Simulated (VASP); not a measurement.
# TaN (P-6m2) in VASP: single point with PBE

Aim: the single point of TaN with PBE.

Everything below comes from runs of VASP 6.6.1. Logs are shortened: lines on timing, memory, paths and dates and some standing lists are left out, and cuts for length are marked.

## 1. The cell of the first run

Symmetry: P-6m2, No. 187, hexagonal system. Conventional cell: a = 2.974 Å, b = 2.974 Å, c = 22.482 Å, α = 90.00°, β = 90.00°, γ = 120.00°. Ta (site symmetry -6m2) has 6 N at 2.19 Å and 6 Ta at 2.97 Å within 3.0 Å. Within 3.0 Å of Ta (site symmetry 3m) lie 6 N at 2.25 Å and 6 Ta at 2.97 Å. Within 3.0 Å of Ta (site symmetry 3m) lie 6 N at 2.18 to 2.23 Å and 6 Ta at 2.97 Å. Ta (site symmetry 3m) has 6 N at 2.22 Å and 6 Ta at 2.97 Å within 3.0 Å. Ta (site symmetry -6m2) has 6 N at 2.22 Å and 6 Ta at 2.97 Å within 3.0 Å. N (site symmetry 3m) has 6 Ta at 2.19 to 2.25 Å and 7 N at 2.71 to 2.97 Å within 3.0 Å. Within 3.0 Å of N (site symmetry 3m) lie 6 Ta at 2.18 to 2.25 Å and 7 N at 2.77 to 2.97 Å. N (site symmetry 3m) has 6 Ta at 2.22 to 2.23 Å and 8 N at 2.77 to 2.97 Å within 3.0 Å.

## 2. Single point, PBE

Contents of INCAR:

```
PREC = Accurate
ENCUT = 520
EDIFF = 1E-6
ISMEAR = 0
SIGMA = 0.1
LREAL = Auto
LASPH = True
NELM = 80
ALGO = Normal
ISIF = 2
LWAVE = False
LCHARG = False
GGA = PE
NBANDS = 78
```

Contents of KPOINTS:

```
Automatic mesh
0
Gamma
  12 12 3
```

Contents of POSCAR:

```
TaN
1.0
    2.9738751855      0.0000000000      0.0000000000
   -1.4869375927      2.5754514584      0.0000000000
    0.0000000000      0.0000000000     22.4818498742
Ta N
8 8
Direct
    0.0000000000      0.0000000000      0.0000000000
    0.3333333333      0.6666666667      0.1247787468
    0.6666666667      0.3333333333      0.2496262675
    0.3333333333      0.6666666667      0.3749599176
    0.6666666667      0.3333333333      0.5000000000
    0.3333333333      0.6666666667      0.6250400824
    0.6666666667      0.3333333333      0.7503737325
    0.3333333333      0.6666666667      0.8752212532
    0.6666666667      0.3333333333      0.0603041118
    0.0000000000      0.0000000000      0.1895652984
    0.0000000000      0.0000000000      0.3125869501
    0.0000000000      0.0000000000      0.4375142247
    0.0000000000      0.0000000000      0.5624857753
    0.0000000000      0.0000000000      0.6874130499
    0.0000000000      0.0000000000      0.8104347016
    0.6666666667      0.3333333333      0.9396958882
```

Potentials or basis: VASP PAW PBE potentials, release 64 (Ta_pv, N).

Command:

```sh
$ cat potpaw_PBE.64/Ta_pv/POTCAR potpaw_PBE.64/N/POTCAR > POTCAR
$ mpirun -np 1 vasp_std > vasp.out
```

OUTCAR:

```text
PREC = Accurate
   ENCUT = 520
   EDIFF = 1E-6
   ISMEAR = 0
   LREAL = Auto
   LASPH = True
   NELM = 80
   ISIF = 2
   GGA = PE

 ion  position               nearest neighbor table
   1  0.000  0.000  0.000-   9 2.19  16 2.19   9 2.19  16 2.19   9 2.19  16 2.19   2 3.29   8 3.29
                             2 3.29   8 3.29   2 3.29   8 3.29
   2  0.333  0.667  0.125-   9 2.25   9 2.25   9 2.25  10 2.25  10 2.25  10 2.25   1 3.29   1 3.29
                             1 3.29   3 3.29   3 3.29   3 3.29
   3  0.667  0.333  0.250-  10 2.18  10 2.18  10 2.18  11 2.23  11 2.23  11 2.23   2 3.29   2 3.29
                             2 3.29   4 3.30   4 3.30   4 3.30
   4  0.333  0.667  0.375-  11 2.22  11 2.22  11 2.22  12 2.22  12 2.22  12 2.22   5 3.29   5 3.29
                             5 3.29   3 3.30   3 3.30   3 3.30
   5  0.667  0.333  0.500-  12 2.22  13 2.22  12 2.22  13 2.22  12 2.22  13 2.22   4 3.29   6 3.29
                             4 3.29   6 3.29   4 3.29   6 3.29
   6  0.333  0.667  0.625-  14 2.22  14 2.22  14 2.22  13 2.22  13 2.22  13 2.22   5 3.29   5 3.29
                             5 3.29   7 3.30   7 3.30   7 3.30
   7  0.667  0.333  0.750-  15 2.18  15 2.18  15 2.18  14 2.23  14 2.23  14 2.23   8 3.29   8 3.29
                             8 3.29   6 3.30   6 3.30   6 3.30
   8  0.333  0.667  0.875-  16 2.25  16 2.25  16 2.25  15 2.25  15 2.25  15 2.25   1 3.29   1 3.29
                             1 3.29   7 3.29   7 3.29   7 3.29
   9  0.667  0.333  0.060-   1 2.19   1 2.19   1 2.19   2 2.25   2 2.25   2 2.25
  10  0.000  0.000  0.190-   3 2.18   3 2.18   3 2.18   2 2.25   2 2.25   2 2.25
  11  0.000  0.000  0.313-   4 2.22   4 2.22   4 2.22   3 2.23   3 2.23   3 2.23
  12  0.000  0.000  0.438-   5 2.22   5 2.22   5 2.22   4 2.22   4 2.22   4 2.22
  13  0.000  0.000  0.562-   5 2.22   5 2.22   5 2.22   6 2.22   6 2.22   6 2.22
  14  0.000  0.000  0.687-   6 2.22   6 2.22   6 2.22   7 2.23   7 2.23   7 2.23
  15  0.000  0.000  0.810-   7 2.18   7 2.18   7 2.18   8 2.25   8 2.25   8 2.25
  16  0.667  0.333  0.940-   1 2.19   1 2.19   1 2.19   8 2.25   8 2.25   8 2.25

  LATTYP: Found a hexagonal cell.
 ALAT       =     2.9738751855
 C/A-ratio  =     7.5597825974

  Lattice vectors:

 A1 = (   2.9738751855,   0.0000000000,   0.0000000000)
 A2 = (  -1.4869375927,   2.5754514584,   0.0000000000)
 A3 = (   0.0000000000,   0.0000000000,  22.4818498742)

Analysis of symmetry for initial positions (statically):
=====================================================================
 Subroutine PRICEL returns:
 Original cell was already a primitive cell.

 Routine SETGRP: Setting up the symmetry group for a
 hexagonal supercell.

 Subroutine GETGRP returns: Found 12 space group operations
 (whereof 12 operations were pure point group operations)
 out of a pool of 24 trial point group operations.

The static configuration has the point symmetry D_3h.

Analysis of symmetry for dynamics (positions and initial velocities):
=====================================================================
 Subroutine PRICEL returns:
 Original cell was already a primitive cell.

 Routine SETGRP: Setting up the symmetry group for a
 hexagonal supercell.

 Subroutine GETGRP returns: Found 12 space group operations
 (whereof 12 operations were pure point group operations)
 out of a pool of 24 trial point group operations.

The dynamic configuration has the point symmetry D_3h.

 Subroutine INISYM returns: Found 12 space group operations
 (whereof 12 operations are pure point group operations),
 and found     1 'primitive' translations

----------------------------------------------------------------------------------------

                                     Primitive cell

  volume of cell :     172.1901

  direct lattice vectors                    reciprocal lattice vectors
     2.973875185  0.000000000  0.000000000     0.336261591  0.194140720  0.000000000
    -1.486937593  2.575451458  0.000000000     0.000000000  0.388281440  0.000000000
     0.000000000  0.000000000 22.481849874     0.000000000  0.000000000  0.044480325

  length of vectors
     2.973875185  2.973875186 22.481849874     0.388281440  0.388281440  0.044480325

  position of ions in fractional coordinates (direct lattice)
     0.000000000  0.000000000  0.000000000
     0.333333333  0.666666667  0.124778747
     0.666666667  0.333333333  0.249626267
     0.333333333  0.666666667  0.374959918
     0.666666667  0.333333333  0.500000000
     0.333333333  0.666666667  0.625040082
[... 8 lines left out ...]
     0.000000000  0.000000000  0.810434702
     0.666666667  0.333333333  0.939695888

  ion indices of the primitive-cell ions
   primitive index   ion index
                 1           1
                 2           2
                 3           3
                 4           4
                 5           5
                 6           6
[... 8 lines left out ...]
                15          15
                16          16

----------------------------------------------------------------------------------------

 KPOINTS: Automatic mesh

Automatic generation of k-mesh.
 Grid dimensions read from file:
 generate k-points for:   12   12    3

 Generating k-lattice:

  Cartesian coordinates                     Fractional coordinates (reciprocal lattice)
     0.028021799  0.016178393  0.000000000     0.083333333 -0.000000000  0.000000000
     0.000000000  0.032356787  0.000000000     0.000000000  0.083333333  0.000000000
     0.000000000  0.000000000  0.014826775     0.000000000  0.000000000  0.333333333

  Length of vectors
     0.032356787  0.032356787  0.014826775

  Shift w.r.t. Gamma in fractional coordinates (k-lattice)
     0.000000000  0.000000000  0.000000000

 Subroutine IBZKPT returns following result:
 ===========================================

 Found     38 irreducible k-points:

 Following reciprocal coordinates:
            Coordinates               Weight
  0.000000  0.000000  0.000000      1.000000
  0.083333  0.000000  0.000000      6.000000
  0.166667 -0.000000  0.000000      6.000000
  0.250000  0.000000  0.000000      6.000000
  0.333333  0.000000  0.000000      6.000000
  0.416667  0.000000  0.000000      6.000000
[... 16 lines left out ...]
  0.250000  0.000000  0.333333     12.000000
  0.333333  0.000000  0.333333     12.000000
 [... further k-points ...]
   k-points           NKPTS =     38   k-points in BZ     NKDIM =     38   number of bands    NBANDS=     78
   number of dos      NEDOS =    301   number of ions     NIONS =     16
   total plane-waves  NPLWV =  96768
   dimension x,y,z NGX =    24 NGY =   24 NGZ =  168
   dimension x,y,z NGXF=    48 NGYF=   48 NGZF=  336
   ions per type =               8   8
   NGX,Y,Z   is equivalent  to a cutoff of  13.42, 13.42, 12.42 a.u.
   NGXF,Y,Z  is equivalent  to a cutoff of  26.83, 26.83, 24.85 a.u.
 SYSTEM =  unknown system
   PREC   = accura    normal or accurate (medium, high low for compatibility)
   ISTART =      0    job   : 0-new  1-cont  2-samecut
   ICHARG =      2    charge: 1-file 2-atom 10-const
   ISPIN  =      1    spin polarized calculation?
   LNONCOLLINEAR =      F non collinear calculations
   LSORBIT =      F    spin-orbit coupling
   LASPH  =      T    aspherical Exc in radial PAW
   ENCUT  =  520.0 eV  38.22 Ry    6.18 a.u.   5.53  5.53 41.80*2*pi/ulx,y,z
   NELM   =     80;   NELMIN=  2; NELMDL= -5     # of ELM steps
   EDIFF  = 0.1E-05   stopping-criterion for ELM
   LREAL  =      T    real-space projection
   EDIFFG = 0.1E-04   stopping-criterion for IOM
   NSW    =      0    number of steps for IOM
   IBRION =     -1    ionic relax: 0-MD 1-quasi-New 2-CG
   NFREE  =      0    steps in history (QN), initial steepest desc. (CG)
   ISIF   =      2    stress and relaxation
   ISYM   =      2    0-nonsym 1-usesym 2-fastsym
   POTIM  = 0.5000    time-step for ionic-motion
   TEBEG  =    0.0;   TEEND  =   0.0 temperature during run
   PSTRESS=    0.0 pullay stress
   NELECT =     128.0000    total number of electrons
   NUPDOWN=      -1.0000    fix difference up-down
   EMIN   =  10.00;   EMAX   =-10.00  energy-range for DOS
   EFERMI =   0.00;   METHOD = LEGACY
   ISMEAR =     0;   SIGMA  =   0.10  broadening in eV -4-tet -1-fermi 0-gaus
   EFERMI_NEDOS =   21; number of points for ismear=-14 and -15
   IALGO  =     38    algorithm
   IMIX   =      4    mixing-type and parameters
     AMIX     =   0.40;   BMIX     =  1.00
     AMIX_MAG =   1.60;   BMIX_MAG =  1.00
  volume/ion in A,a.u.               =      10.76        72.62
  Fermi-wavevector in a.u.,A,eV,Ry     =   1.483003  2.802470 29.923275  2.199299
  Thomas-Fermi vector in A             =   2.596719
   LORBIT       =      0    0 simple, 1 ext, 2 COOP (PROOUT), +10 PAW based schemes
   GGA     = PE    functional components
   LHFCALC =     F    Hartree Fock is set to
   AEXX    =    0.0000 exact exchange contribution
   IVDW    =     0    specifies the selected vdW correction
   LEPSILON=     F    determine dielectric tensor
   LRPA    =     F    only Hartree local field effects (RPA)
 non-spin polarized calculation
 Gauss-broadening in eV      SIGMA  =   0.10
  energy-cutoff  :      520.00
  volume of cell :      172.19
 maximum number of plane-waves:      4710
 NGX is ok and might be reduce to    24

 number of electron     127.9999998 magnetization

 Free energy of the ion-electron system (eV)
  ---------------------------------------------------
  ext. energy  EPLUGINS =         0.00000000
  ---------------------------------------------------
  free energy    TOTEN  =      -176.81770739 eV

  energy without entropy =     -176.78876791  energy(sigma->0) =     -176.80323765

 E-fermi :   8.9485     XC(G=0): -13.3707

 val. band max:        8.9428536055   @ k =   0.1667   0.1667   0.0000
 cond. band min:       8.9492345675   @ k =   0.4167   0.0000   0.3333
 fundamental gap:      0.0063809619
 Fermi energy:         8.9484977941

 k-point     1 :       0.0000    0.0000    0.0000
  band No.  band energies     occupation
      1     -27.2688      2.00000
      2     -27.1901      2.00000
      3     -27.1826      2.00000
      4     -27.0063      2.00000
      5     -26.9638      2.00000
      6     -26.7794      2.00000
[... 68 lines left out ...]
     75       9.8437      0.00000
     76       9.8449      0.00000
[... 1815 lines left out ...]
     75      11.4176      0.00000
     76      11.4546      0.00000

 [... further k-points ...]

 [bands above 76 left out]

------------------------ aborting loop because EDIFF is reached ----------------------------------------

  FORCE on cell =-STRESS in cart. coord.  units (eV):
  Direction    XX          YY          ZZ          XY          YZ          ZX
  --------------------------------------------------------------------------------------
  -------------------------------------------------------------------------------------
  Total        0.7062743      0.7062743      0.9620267      0.0000000      0.0000000      0.0000000
  in kB        6.5716709      6.5716709      8.9513712      0.0000000      0.0000000      0.0000000
  external PRESSURE =       7.3649044 kB  Pullay stress =       0.0000000 kB

 VOLUME and BASIS-vectors are now :
 -----------------------------------------------------------------------------
  energy-cutoff  :      520.00
  volume of cell :      172.19
      direct lattice vectors                 reciprocal lattice vectors
     2.973875185  0.000000000  0.000000000     0.336261591  0.194140720  0.000000000
    -1.486937593  2.575451458  0.000000000     0.000000000  0.388281440  0.000000000
     0.000000000  0.000000000 22.481849874     0.000000000  0.000000000  0.044480325

 POSITION                                       TOTAL-FORCE (eV/Angst)
 -----------------------------------------------------------------------------------
      0.00000      0.00000      0.00000         0.000000     -0.000000      0.000000
     -0.00000      1.71697      2.80526        -0.000000      0.000000      0.000715
      1.48694      0.85848      5.61206         0.000000     -0.000000      0.002001
     -0.00000      1.71697      8.42979        -0.000000      0.000000      0.003729
      1.48694      0.85848     11.24092         0.000000     -0.000000      0.000000
     -0.00000      1.71697     14.05206        -0.000000      0.000000     -0.003729
[... 8 lines left out ...]
      0.00000      0.00000     18.22007         0.000000     -0.000000      0.011496
      1.48694      0.85848     21.12610        -0.000000      0.000000     -0.013825
 -----------------------------------------------------------------------------------
    total drift:                               -0.000000      0.000000      0.000000

  FREE ENERGIE OF THE ION-ELECTRON SYSTEM (eV)
  ---------------------------------------------------
  free  energy   TOTEN  =      -176.8177073877 eV

  energy  without entropy=     -176.7887679077  energy(sigma->0) =     -176.80323765
```

Run time: 33 min. Hardware: 1 thread of AMD EPYC 7R43 (Zen 3), shared host; peak memory 0.45 GiB.

Results:

```yaml
Free_energy: -176.8177 eV
Pressure: 0.7 GPa
Largest_force: 0.014 eV/Å
Band_gap_on_the_k_mesh: zero (bands 64 and 65 overlap by 0.65 eV)
```

Forces in eV/Å, atoms in the order of the input:
```
Ta   0.000  0.000  0.000
Ta   0.000  0.000  0.001
Ta   0.000  0.000  0.002
Ta   0.000  0.000  0.004
Ta   0.000  0.000  0.000
Ta   0.000  0.000 -0.004
Ta   0.000  0.000 -0.002
Ta   0.000  0.000 -0.001
N    0.000  0.000  0.014
N    0.000  0.000 -0.011
N    0.000  0.000  0.000
N    0.000  0.000 -0.001
N    0.000  0.000  0.001
N    0.000  0.000  0.000
N    0.000  0.000  0.011
N    0.000  0.000 -0.014
```

Levels at points of the mesh, in eV from the Fermi level:
| k point | band 60 | band 61 | band 62 | band 63 | band 64 | band 65 | band 66 | band 67 | band 68 | band 69 |
| --- | --- | --- | --- | --- | --- | --- | --- | --- | --- | --- |
| (0.00, 0.00, 0.00) | -1.01 | -1.01 | -0.39 | -0.39 | -0.33 | -0.33 | -0.26 | -0.24 | 0.50 | 0.53 |
| (0.50, 0.00, 0.00) | -1.99 | -1.64 | -0.53 | -0.50 | 0.29 | 1.81 | 2.26 | 2.65 | 2.76 | 2.76 |

Caveat: spin-orbit coupling is left out, which moves the levels of the heavy elements.
